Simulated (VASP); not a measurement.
Sn2C:

```
CELL_PARAMETERS angstrom
0.00000 3.07917 3.07917
3.07917 0.00000 3.07917
3.07917 3.07917 0.00000
ATOMIC_POSITIONS crystal
Sn 0.25000 0.25000 0.25000
Sn 0.75000 0.75000 0.75000
C 0.00000 0.00000 0.00000
```

The cell was generated, and may not be a known phase.

| Property | Result |
| --- | --- |
| Program | VASP 6.6.1 |
| Task | relaxation of cell and atoms |
| Functional | PBE |
| Potentials or basis | VASP PAW PBE potentials, release 64 (Sn_d, C) |
| Cutoff | 600 eV |
| k mesh | 6 × 6 × 6 |
| Occupations | gaussian, width 0.2 eV |
| Spin | no spin polarisation |

At the start: pressure 6.7 GPa; volume 19.46 Å³/atom.

Problem. Where does the relaxation end?

Solution. Over 3 steps the energy falls by 34.4 meV/atom and the volume is 21.25 Å³/atom (+9.2 %); space group Fm-3m (No. 225, to 0.1 Å) before and after.

The path:
| step | energy change (eV) | largest force (eV/Å) | pressure (GPa) | volume (Å³) |
| --- | --- | --- | --- | --- |
| 1 | 0.0000 | 0.0000 | 6.70 | 58.39 |
| 2 | -0.0946 | 0.0000 | -1.53 | 65.54 |
| 3 | -0.1031 | 0.0000 | 0.03 | 63.76 |

Final structure:
```
CELL_PARAMETERS angstrom
0.00000 3.17087 3.17087
3.17087 0.00000 3.17087
3.17087 3.17087 0.00000
ATOMIC_POSITIONS crystal
Sn 0.25000 0.25000 0.25000
Sn 0.75000 0.75000 0.75000
C 0.00000 0.00000 0.00000
```

The PBE cell relaxation behind this (3 atoms in its input) took 50 s on one MPI rank of Intel Xeon 8481C. The command was `mpirun -np 1 vasp_std > vasp.out`. The host was shared, so the time is rough.
